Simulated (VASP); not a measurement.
A run of VASP 6.6.1 is set up as follows.

INCAR

```
PREC     = Accurate       # precision mode
ENCUT    = 400            # plane-wave cutoff, eV
EDIFF    = 1E-6           # SCF threshold, eV
ISMEAR   = 0              # smearing method
SIGMA    = 0.1            # smearing width, eV
LREAL    = False          # projectors in reciprocal space
LASPH    = True           # aspherical terms in the spheres
NELM     = 120            # most SCF steps
ALGO     = Normal         # electronic algorithm
ISIF     = 2              # what is computed and relaxed
LWAVE    = False          # write WAVECAR
LCHARG   = True           # write CHGCAR
LDIPOL   = True         
IDIPOL   = 3            
DIPOL    = 0.5 0.5 0.500
GGA      = PE             # functional
IVDW     = 12             # dispersion correction
LELF     = True           # ELF
LVHAR    = True         
LVACPOTAV= True         
NBANDS   = 18             # bands
GGA_COMPAT= False        
NELMDL   = -8
```

File KPOINTS:

```
Automatic mesh
0
Gamma
  15 15 1
```

Contents of POSCAR:

```
TaTeS
1.0
    3.7299178625      0.0000000000      0.0000000000
   -1.8649589312      3.2302036229      0.0000000000
    0.0000000000      0.0000000000     32.0000000000
Ta S Te
1 1 1
Direct
    0.0000000000      0.0000000000      0.5059118175
    0.3333333333      0.6666666667      0.5472149492
    0.3333333333      0.6666666667      0.4468732332
```

Potentials or basis: VASP PAW PBE potentials, release 64 (Ta_pv, S, Te).

Command:

```sh
$ cat potpaw_PBE.64/Ta_pv/POTCAR potpaw_PBE.64/S/POTCAR potpaw_PBE.64/Te/POTCAR > POTCAR
$ mpirun -np 1 vasp_std > vasp.out
```

Question: Estimate the band gap on the k mesh.

Answer: Zero (an odd number of electrons rules out a gap without spin polarisation).

Question: What does it give for the largest force?

Answer: 0.015 eV/Å.

Forces on the atoms (eV/Å):
```
Ta   0.000  0.000  0.006
S    0.000  0.000  0.009
Te   0.000  0.000 -0.015
```

Caveat: the cell differs from its parent crystal (biaxial strain +0.070, then relaxed in part); spin-orbit coupling is left out, which moves the levels of the heavy elements; an odd number of electrons without spin polarisation forces a metal; a magnetic or distorted state may lie lower.

The PBE+D3(BJ) single point behind this (3 atoms in its input) took 3.6 min of wall time on one MPI rank of Intel Xeon 8259CL. The host was shared with other jobs.
